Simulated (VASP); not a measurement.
Rb2Zn:

```xyz
3
Lattice="5.2671 0.0000 0.0000 -2.6336 4.5615 0.0000 0.0000 0.0000 3.7047" Properties=species:S:1:pos:R:3 pbc="T T T"
Rb    0.0000    3.0410    1.8524
Rb    2.6336    1.5205    1.8524
Zn    0.0000    0.0000    0.0000
```

| Item | Value |
| --- | --- |
| Program | VASP 6.6.1 |
| Task | relaxation of cell and atoms |
| Functional | PBE |
| Potentials or basis | VASP PAW PBE potentials, release 64 (Rb_sv, Zn) |
| Cutoff | 500 eV |
| k mesh | 6 × 6 × 6 |
| Occupations | gaussian, width 0.1 eV |
| Spin | no spin polarisation |

At the start: pressure 8.6 GPa; volume 29.67 Å³/atom.

Q: Where does the relaxation end?

A: Over 5 steps the energy falls by 414.1 meV/atom and the volume is 53.20 Å³/atom (+79.3 %); space group P6/mmm (No. 191, to 0.1 Å) before and after.

The path:
```tsv
step	energy change (eV)	largest force (eV/Å)	pressure (GPa)	volume (Å³)
1	0.0000	0.0000	8.57	89.01
2	-0.8436	0.0000	3.50	110.99
3	-1.1818	0.0000	0.87	136.61
4	-1.2299	0.0000	0.32	149.20
5	-1.2424	0.0000	0.05	159.61
```

Final structure:
```
Rb Zn
1.0
     6.64098    0.00000    0.00000
    -3.32049    5.75126    0.00000
     0.00000    0.00000    4.17897
Rb Zn
2 1
Direct
  0.33333 0.66667 0.50000
  0.66667 0.33333 0.50000
  0.00000 0.00000 0.00000
```

Caveat: the volume moved by over 15 % at a fixed basis, so the end points are rough.

The PBE cell relaxation behind this (3 atoms in its input) took 3.4 min (wall time) on one MPI rank of Intel Xeon 8481C. Command: `mpirun -np 1 vasp_std > vasp.out`. The host was shared, so the time is rough.
